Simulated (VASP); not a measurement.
# MgS: single point with PBE

MgS:

```xyz
2
Lattice="0.0000 2.6149 2.6149 2.6149 0.0000 2.6149 2.6149 2.6149 0.0000" Properties=species:S:1:pos:R:3 pbc="T T T"
Mg    0.0000    0.0000    0.0000
S     2.6149    2.6149    2.6149
```

```
Program             : VASP 6.6.1
Task                : single point
Functional          : PBE
Potentials or basis : VASP PAW PBE potentials, release 64 (Mg, S)
Cutoff              : 600 eV
k mesh              : 8 × 8 × 8
Occupations         : gaussian, width 0.01 eV
Spin                : no spin polarisation
```

```json
{
 "Pressure": "-0.3 GPa",
 "Band gap on the k mesh": "2.74 eV (least direct gap 3.59 eV)"
}
```

Levels at points of the mesh, in eV from the valence-band top:
| k point | band 1 | band 2 | band 3 | band 4 | band 5 | band 6 | band 7 | band 8 |
| --- | --- | --- | --- | --- | --- | --- | --- | --- |
| (0.00, 0.00, 0.00) | -12.58 | 0.00 | 0.00 | 0.00 | 3.59 | 7.96 | 7.96 | 7.96 |
| (0.50, 0.00, 0.00) | -11.31 | -4.75 | -0.57 | -0.57 | 4.53 | 6.89 | 6.89 | 9.95 |
| (0.50, 0.50, 0.00) | -10.95 | -4.11 | -1.65 | -1.65 | 2.74 | 4.44 | 11.85 | 12.77 |

Run time: 21 s on 1 thread of Intel Xeon 8259CL, on a shared host, peak memory 0.17 GiB.

A k mesh can miss the band edges.
